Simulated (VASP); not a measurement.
Here is a VASP 6.6.1 calculation.

POSCAR

```
Al2ZnO4
1.0
    8.0904200000      0.0000000000      0.0000000000
    0.0000000000      8.0904200000      0.0000000000
    0.0000000000      0.0000000000      8.0904200000
Zn Al O
8 16 32
Direct
    0.8747990000      0.3753000000      0.3745970000
    0.3746550000      0.8752770000      0.3746610000
    0.3747210000      0.3752770000      0.8747050000
    0.1247700000      0.1255070000      0.1247840000
    0.8746270000      0.8753490000      0.8746650000
    0.6248390000      0.6254310000      0.1248670000
    0.6249130000      0.1252770000      0.6247520000
    0.1249540000      0.6253370000      0.6248590000
    0.4996860000      0.0003360000      0.9998000000
    0.7497860000      0.2503030000      0.9998000000
    0.7497870000      0.0002540000      0.2497480000
    0.9996080000      0.5004920000      0.9996670000
    0.2497680000      0.7503820000      0.9997510000
    0.9997450000      0.0003760000      0.4998040000
    0.4997280000      0.5003760000      0.4996700000
    0.2497900000      0.2503470000      0.4997620000
    0.2497170000      0.5002390000      0.2496250000
    0.4998310000      0.2503370000      0.2498300000
    0.7498820000      0.7502360000      0.4997520000
    0.2497500000      0.0004090000      0.7497800000
    0.7497150000      0.5002200000      0.7496980000
    0.9998540000      0.7504030000      0.2496930000
    0.9997250000      0.2503610000      0.7497470000
    0.4998480000      0.7503520000      0.7497380000
    0.5136410000      0.0141820000      0.2359350000
    0.7357780000      0.2363490000      0.2358360000
    0.5136420000      0.2365530000      0.0136990000
    0.7359030000      0.0142540000      0.0137260000
    0.0136320000      0.5143380000      0.2358680000
    0.2358240000      0.7363770000      0.2357140000
    0.0135920000      0.7366000000      0.0136290000
    0.2357820000      0.5142670000      0.0136240000
    0.0136440000      0.0143260000      0.7359390000
    0.2357940000      0.2364280000      0.7358280000
    0.0136300000      0.2365800000      0.5136340000
    0.2358430000      0.0143000000      0.5136810000
    0.2637020000      0.2643330000      0.2637360000
    0.4858040000      0.4864140000      0.2635560000
    0.4859000000      0.2641460000      0.4858530000
    0.2636500000      0.4864610000      0.4858060000
    0.5136320000      0.5142550000      0.7358870000
    0.7357920000      0.7363460000      0.7358030000
    0.5136440000      0.7365280000      0.5136110000
    0.7358470000      0.5141340000      0.5136680000
    0.7638100000      0.7642670000      0.2637690000
    0.9859200000      0.9864450000      0.2636340000
    0.9859460000      0.7641530000      0.4858890000
    0.7636670000      0.9864260000      0.4858450000
    0.7636670000      0.2642550000      0.7637890000
    0.9857850000      0.4864650000      0.7635670000
    0.9858470000      0.2642850000      0.9859100000
    0.7635590000      0.4863980000      0.9858360000
    0.2637110000      0.7643530000      0.7637760000
    0.4858390000      0.9865400000      0.7636740000
    0.4858770000      0.7641930000      0.9858360000
    0.2635410000      0.9864790000      0.9858480000
```

The input INCAR.step1:

```
SYSTEM = Al2ZnO4
PREC = Accurate ; ENCUT = 520
EDIFF = 1E-5 ; ISMEAR = -1
SIGMA = 0.05 ; LREAL = Auto
LASPH = .True. ; NELM = 120
ALGO = Normal ; ISIF = 2
LWAVE = .True. ; NBANDS = 202
GGA = PE ; GGA_COMPAT = .False.
```

The input INCAR.step2:

```
SYSTEM = Al2ZnO4
PREC = Accurate ; ENCUT = 520
EDIFF = 1E-6 ; ISMEAR = -1
SIGMA = 0.05 ; LREAL = Auto
LASPH = .True. ; NELM = 120
ALGO = Normal ; ISIF = 2
LWAVE = .False. ; LCHARG = .True.
GGA = PE ; LHFCALC = .True.
HFSCREEN = 0.2079 ; PRECFOCK = Fast
LELF = .True. ; LVHAR = .True.
NBANDS = 202 ; ISTART = 1
GGA_COMPAT = .False.
```

KPOINTS

```
regular mesh
0
Gamma
  1 1 1
  0 0 0
```

Potentials or basis: VASP PAW PBE potentials, release 64 (Zn, Al, O).

The run is started by

```bash
$ cat potpaw_PBE.64/Zn/POTCAR potpaw_PBE.64/Al/POTCAR potpaw_PBE.64/O/POTCAR > POTCAR
$ cp INCAR.step1 INCAR
$ mpirun -np 1 vasp_gam > vasp.out
$ cp INCAR.step2 INCAR
$ mpirun -np 1 vasp_gam > vasp.out
```

Problem. Predict the pressure.

Solution. -0.8 GPa.

Problem. Estimate the band gap on the k mesh.

Solution. 5.99 eV.

Forces in eV/Å, atoms in the order of the input:
```
Zn  -0.005  0.004  0.005
Zn  -0.002  0.004  0.008
Zn   0.001  0.007  0.005
Zn   0.001 -0.007  0.001
Zn   0.004  0.002  0.002
Zn  -0.004 -0.006 -0.006
Zn  -0.010  0.006  0.003
Zn  -0.007  0.002 -0.004
Al   0.006  0.007  0.000
Al  -0.006  0.003  0.001
Al   0.000  0.006  0.005
Al   0.007 -0.004  0.004
Al  -0.002 -0.005 -0.003
Al   0.005 -0.005 -0.005
Al   0.000 -0.001  0.007
Al  -0.002  0.001  0.002
Al   0.000  0.010  0.007
Al  -0.006 -0.004 -0.007
Al  -0.006  0.003  0.004
Al   0.002 -0.004  0.001
Al  -0.004  0.005  0.006
Al  -0.003 -0.002  0.010
Al   0.004  0.003  0.004
Al  -0.012  0.001  0.003
O    0.161  0.162 -0.173
O   -0.146 -0.152 -0.151
O    0.158 -0.179  0.160
O   -0.171  0.154  0.154
O    0.157  0.154 -0.171
O   -0.151 -0.151 -0.149
O    0.159 -0.172  0.155
O   -0.162  0.156  0.151
O    0.154  0.154 -0.171
O   -0.155 -0.153 -0.157
O    0.160 -0.175  0.162
O   -0.161  0.152  0.156
O    0.151  0.144  0.149
O   -0.148 -0.152  0.169
O   -0.162  0.174 -0.158
O    0.166 -0.160 -0.155
O    0.158  0.157 -0.172
O   -0.149 -0.150 -0.156
O    0.164 -0.171  0.160
O   -0.164  0.164  0.150
O    0.146  0.150  0.146
O   -0.158 -0.155  0.166
O   -0.162  0.174 -0.160
O    0.169 -0.163 -0.155
O    0.155  0.148  0.144
O   -0.153 -0.158  0.168
O   -0.162  0.167 -0.166
O    0.167 -0.148 -0.152
O    0.154  0.150  0.145
O   -0.152 -0.165  0.163
O   -0.158  0.172 -0.155
O    0.173 -0.156 -0.150
```

Caveat: the k points lie up to 0.78 Å⁻¹ apart; the PAW data sets were made with another functional, which shifts forces and pressure a little; an odd mesh through Γ misses points on the zone boundary, where band edges can lie.

Cost: the HSE06 single point behind this (56 atoms in its input) took 34 min (wall time) on one MPI rank of AMD EPYC 7R13. The host was shared, so the time is rough.
